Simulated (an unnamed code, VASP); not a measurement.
# Cd: VASP beside the unnamed code

```xyz
2
Lattice="2.9986 0.0000 0.0000 -1.4993 2.5969 0.0000 0.0000 0.0000 5.6549" Properties=species:S:1:pos:R:3 pbc="T T T"
Cd    0.0000    1.7312    1.4137
Cd    1.4993    0.8656    4.2411
```

Change from the starting cell: volume scaled by 1.02.

Alike in both runs: task single point; functional PBEsol; k mesh 14 × 14 × 7; occupations fermi-dirac, width 0.05 eV; no spin polarisation.

|  | VASP | unnamed code |
| --- | --- | --- |
| version | VASP 6.6.1 | unnamed code |
| potentials or method | VASP PAW PBE potentials, release 64 (Cd), cutoff 520 eV | all-electron LAPW, scalar-relativistic |

|  | VASP | unnamed code | unnamed code less VASP |
| --- | --- | --- | --- |
| pressure (GPa) | -2.1 | -2.4 | -0.32 |
| traceless stress, the component that is largest in VASP (GPa) | 0.01 | 0.14 | +0.139 |

VASP's potentials were made for PBE, not for PBEsol. The unnamed code ran all-electron here, and VASP with PAW potentials.

How long it took:

|  | VASP | unnamed code |
| --- | --- | --- |
| wall time | not given | 13 s |
| run on | 1 core | 1 thread |
| processor | Intel Xeon 6975P-C (Granite Rapids) | Intel Xeon 6975P-C (Granite Rapids) |
| launch command | `mpirun -np 1 vasp_std > vasp.out` | `dft run input.yaml --threads 1 --pin off --max-ram 3072MiB --backend cpu --events-out ev --progress --plain --runs-dir out` |

Each time is that of a single run on a host shared with other jobs, which can slow it. A time includes anything else that the run computed. The unnamed code was a development build. These times show the scale of the cost.
